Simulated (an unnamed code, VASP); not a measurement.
# One calculation of Ca3Zr3N2, two programs

```
Ca Zr N
1.0
     3.27764    0.00000    0.00000
     0.00000    3.27764    0.00000
     0.00000    0.00000   15.93835
Ca Zr N
3 3 2
Direct
  0.00000 0.00000 0.70054
  0.00000 0.00000 0.29946
  0.50000 0.50000 0.50000
  0.00000 0.00000 0.00000
  0.50000 0.50000 0.86110
  0.50000 0.50000 0.13890
  0.00000 0.00000 0.14544
  0.00000 0.00000 0.85456
```

Alike in both runs: functional PBE; k mesh 5 × 5 × 2; occupations gaussian, width 0.2 eV; no spin polarisation.

The unnamed code relaxed the structure, and its values are those at the end. VASP's run is a single point on that final structure, the one shown.

|  | VASP | unnamed code |
| --- | --- | --- |
| version | VASP 6.6.1 | unnamed code |
| potentials or method | VASP PAW PBE potentials, release 64 (Ca_sv, Zr_sv, N) | scalar-relativistic, plane waves, PAW |
| plane-wave cutoff (eV) | 600 | 420 |
| valence electrons in the cell | 76 | 76 |

|  | VASP | unnamed code | unnamed code less VASP |
| --- | --- | --- | --- |
| gap on the k mesh at the Fermi level (eV) | none | none | - |
| pressure (GPa) | 0.8 | 0.7 | -0.09 |
| rms of the force components (eV/Å) | 0.022 | 0.016 | -0.0061 |

A gap of «none» marks a metal or a gap that the smearing closes.

The k mesh is coarse, so the values compare programs but aren't converged.

Run times:

|  | unnamed code | VASP |
| --- | --- | --- |
| wall time | 62 s | not given |
| run on | 1 thread | 1 core |
| processor | Intel Xeon at 2.7 GHz | virtual AMD Turin |
| launch command | `dft run input.yaml --threads 1 --pin off --max-ram 2560MiB --backend cpu --events-out ev --progress --plain --runs-dir out` | `mpirun -np 1 vasp_std > vasp.out` |

Each time is that of a single run on a host shared with other jobs, which can slow it. The unnamed code's time covers its whole relaxation, of 7 steps. The unnamed code was a development build. These times show the scale of the cost.
